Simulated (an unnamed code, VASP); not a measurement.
**HgTe: VASP beside the unnamed code**

```
CELL_PARAMETERS angstrom
0.00000 3.24237 3.24237
3.24237 0.00000 3.24237
3.24237 3.24237 0.00000
ATOMIC_POSITIONS crystal
Hg 0.00000 0.00000 0.00000
Te 0.50000 0.50000 0.50000
```

Alike in both runs: task single point; functional PBE0; k mesh 4 × 4 × 4; occupations fermi-dirac, width 0.05 eV; no spin polarisation.

```csv
,VASP,unnamed code
version,VASP 6.6.1,unnamed code
potentials or method,"VASP PAW PBE potentials, release 64 (Hg, Te)",unnamed-code PAW
plane-wave cutoff (eV),450,420
valence electrons in the cell,18,36
```

```csv
,VASP,unnamed code,unnamed code less VASP
gap on the k mesh at the Fermi level (eV),none,none,-
pressure (GPa),-5.9,-5.8,+0.12
```

A gap of «none» marks a metal or a gap that the smearing closes. With one functional, cell and mesh, what is left measures potentials, basis and numerics. VASP's potentials hold 18 valence electrons a cell and the unnamed code's 36, so a difference there can come from the potentials and not from the codes.

The k mesh is coarse, so the values compare programs but aren't converged. Spin-orbit coupling is off throughout.

Time and hardware:

- unnamed code: 7.8 s of wall time on 2 threads of an AMD EPYC 9B45 (Zen 5), started by `dft run input.yaml --threads 2 --pin off --max-ram 5632MiB --backend cpu --events-out ev --progress --plain --runs-dir out`.

Each run was timed once on a host shared with other jobs, which can slow it. A time includes anything else that the run computed. The unnamed code was a development build. These times show the scale of the cost.
